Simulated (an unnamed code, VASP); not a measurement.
Two plane-wave programs on WS2

Contents of INCAR:

```
  PREC = Accurate
  ENCUT = 400
  EDIFF = 1E-6
  ISMEAR = 0
  SIGMA = 0.04
  LREAL = False
  LASPH = True
  NELM = 120
  ALGO = Normal
  ISIF = 2
  LWAVE = False
  LCHARG = False
  LDIPOL = True
  IDIPOL = 3
  DIPOL = 0.5 0.5 0.375
  GGA = PS
  IVDW = 13
  NBANDS = 20
  GGA_COMPAT = False
  NELMDL = -8
```

KPOINTS

```
regular mesh
0
Gamma
  12 12 1
```

POSCAR

```
WS2
1.0
    3.1580815252      0.0000000000      0.0000000000
   -1.5790407626      2.7349788280      0.0000000000
    0.0000000000      0.0000000000     24.5400000000
S W
2 1
Direct
    0.6666666667      0.3333333333      0.3113646003
    0.6666666667      0.3333333333      0.4385407159
    0.3333333333      0.6666666667      0.3749276336
```

Input for the unnamed code:

```yaml
crystal:
  lattice:
    - [3.1580815252, 0.0, 0.0]
    - [-1.5790407626, 2.734978828, 0.0]
    - [0.0, 0.0, 24.54]
  atoms:
    - { symbol: S, position: [0.6666666667, 0.3333333333, 0.3113646003] }
    - { symbol: W, position: [0.3333333333, 0.6666666667, 0.3749276336] }
    - { symbol: S, position: [0.6666666667, 0.3333333333, 0.4385407159] }
basis:
  ecutwfc: 420
kpoints:
  mp_grid: { grid: [12, 12, 1] }
hamiltonian:
  xc: pbesol
  dispersion: d4
  pseudopotentials: { kind: paw, paw: { folder: soft_1 } }
scf:
  occupations: { method: gaussian, width: 0.04 }
  n_extra_bands: 7
  max_iter: 160
output:
  forces: true
  eigenvalues: true
  write_density: true
  write_potential: true
  elf: true
  volumetric_format: npy
efield:
  axis: 3
  dipole_correction: true
```

Alike in both runs: task single point; functional PBEsol; dispersion D4; k mesh 12 × 12 × 1; occupations gaussian, width 0.04 eV; no spin polarisation.

|  | VASP | unnamed code |
| --- | --- | --- |
| version | VASP 6.6.1 | unnamed code |
| potentials or method | VASP PAW PBE potentials, release 64 (S, W_sv), cutoff 400 eV | scalar-relativistic, plane waves, PAW |
| valence electrons in the cell | 26 | 26 |

The unnamed code gave:

| Item | Value |
| --- | --- |
| gap on the k mesh at the Fermi level (eV) | 1.88 |
| least direct gap on the mesh (eV) | 1.88 |
| rms of the force components (eV/Å) | 0.008 |

Q: Estimate VASP's values.

A: gap on the k mesh at the Fermi level (eV): 1.88; least direct gap on the mesh (eV): 1.88; rms of the force components (eV/Å): 0.011.

VASP's potentials were made for PBE, not for PBEsol, and the unnamed code warns of the same on its side. The unnamed code's warnings: xc potential rough in thin density.

Spin-orbit coupling is off throughout.

Run times:

|  | unnamed code | VASP |
| --- | --- | --- |
| wall time | 5.2 s | not given |
| run on | 2 threads | 1 core |
| processor | Intel Xeon Platinum 8259CL (Skylake/Cascade Lake) | Intel Xeon 6975P-C |
| launch command | `dft run input.yaml --threads 2 --pin off --max-ram 5120MiB --backend cpu --events-out ev --progress --plain --runs-dir out` | `mpirun -np 1 vasp_std > vasp.out` |

Each run was timed once on a shared host, so it is rough. A time includes anything else that the run computed. The unnamed code was a development build. These times show the scale of the cost.
